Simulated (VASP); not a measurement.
Here is a VASP 6.6.1 calculation.

INCAR

```
SYSTEM = Ta5Si
  ALGO = Fast
  EDIFF = 1E-6
  ENCUT = 520
  GGA = PE
  ISIF = 2
  ISMEAR = 0
  LASPH = .True.
  LCHARG = .True.
  LELF = .True.
  LREAL = .False.
  LVHAR = .True.
  LWAVE = .False.
  NBANDS = 38
  NELM = 80
  PREC = Accurate
  SIGMA = 0.1
```

The input KPOINTS:

```
k-points
0
Gamma
  10 10 4
  0 0 0
```

POSCAR

```
Ta5Si
1.0
    3.3716658195      0.0000000000      0.0000000000
    0.0000000000      3.3716658195      0.0000000000
    0.0000000000      0.0000000000      9.1721589930
Ta Si
5 1
Direct
    0.5000000000      0.5000000000      0.1509176276
    0.0000000000      0.0000000000      0.3205818346
    0.5000000000      0.5000000000      0.8490823724
    0.0000000000      0.0000000000      0.6794181654
    0.5000000000      0.5000000000      0.5000000000
    0.0000000000      0.0000000000      0.0000000000
```

Potentials or basis: VASP PAW PBE potentials, release 64 (Ta_pv, Si).

Run with:

```bash
$ cat potpaw_PBE.64/Ta_pv/POTCAR potpaw_PBE.64/Si/POTCAR > POTCAR
$ mpirun -np 1 vasp_std > vasp.out
```

**Question.** What does it give for the pressure?

**Answer.** 0.1 GPa.

**Question.** Predict the band gap on the k mesh.

**Answer.** Zero (an odd number of electrons rules out a gap without spin polarisation).

**Question.** Predict the largest force.

**Answer.** 0.006 eV/Å.

Forces on the atoms (eV/Å):
```
Ta   0.000  0.000  0.006
Ta   0.000  0.000 -0.005
Ta   0.000  0.000 -0.006
Ta   0.000  0.000  0.005
Ta   0.000  0.000  0.000
Si   0.000  0.000  0.000
```

Caveat: spin-orbit coupling is left out, which moves the levels of the heavy elements.

Run time: the PBE single point behind this (6 atoms in its input) needed 2.1 min of wall time on one MPI rank of Intel Xeon 6975P-C (Granite Rapids). The host was shared with other jobs, which can slow a run.
